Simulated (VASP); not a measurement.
SnBiO2: single point with PBE

SnBiO2:

```
CELL_PARAMETERS angstrom
3.43211 0.00000 0.00000
0.00000 3.43812 0.00000
0.00000 0.00000 6.38351
ATOMIC_POSITIONS crystal
Sn 0.50000 0.50000 0.50000
Bi 0.00000 0.00000 0.00000
O 0.00000 0.50000 0.73928
O 0.00000 0.50000 0.26072
```

The cell was generated, and may not be a known phase.

```yaml
Program: VASP 6.6.1
Task: single point
Functional: PBE
Potentials_or_basis: VASP PAW PBE potentials, release 64 (Sn_d, Bi_d, O)
Cutoff: 520 eV
k_mesh: 14 × 14 × 8
Occupations: gaussian, width 0.1 eV
Spin: no spin polarisation
Dipole_correction: no
Further_INCAR_settings: ALGO = Normal; EDIFF = 1e-06; NBANDS = 28
```

```yaml
Pressure: 0.0 GPa
Largest_force: 0.004 eV/Å
Band_gap_on_the_k_mesh: zero (an odd number of electrons rules out a gap without spin polarisation)
```

Forces in eV/Å, atoms in the order of the input:
```
Sn   0.000  0.000  0.000
Bi   0.000  0.000  0.000
O    0.000  0.000  0.004
O    0.000  0.000 -0.004
```

Stress tensor (GPa, compression positive):
```
 0.02  0.00  0.00
 0.00 -0.03  0.00
 0.00  0.00  0.11
```

Levels at points of the mesh, in eV from the Fermi level:
```
           k point  band 17  band 18  band 19  band 20  band 21  band 22  band 23  band 24  band 25  band 26
(0.00, 0.00, 0.00)    -4.06    -2.94    -2.88    -0.76    -0.02     3.66     4.27     5.31     6.06     6.08
(0.50, 0.00, 0.00)    -3.68    -3.60    -3.49    -2.80    -0.08     3.08     4.01     4.84     5.84     5.99
(0.00, 0.50, 0.00)    -3.69    -3.37    -2.87    -2.52     0.14     2.79     3.69     4.18     4.31     8.29
(0.50, 0.50, 0.00)    -4.86    -2.90    -2.84    -2.16    -0.30     0.37     1.81     4.97     5.32     5.47
(0.00, 0.00, 0.50)    -3.30    -3.25    -2.82    -2.73     2.52     2.72     3.91     4.68     5.86     6.86
(0.50, 0.00, 0.50)    -3.61    -2.90    -1.95    -1.89    -0.65     1.59     5.20     5.60     5.88     6.09
(0.00, 0.50, 0.50)    -3.66    -2.91    -2.22    -0.56    -0.34     1.11     3.64     4.21     5.37     6.87
(0.50, 0.50, 0.50)    -5.00    -4.81    -2.51    -1.81    -1.05     0.66     3.46     5.19     5.27     6.03
```

Wall time 3.6 min on 1 thread of Intel Xeon 8481C, with other jobs on the host, peak memory 0.69 GiB.

Caveat: spin-orbit coupling is left out, which moves the levels of the heavy elements; an odd number of electrons without spin polarisation forces a metal; a magnetic or distorted state may lie lower.
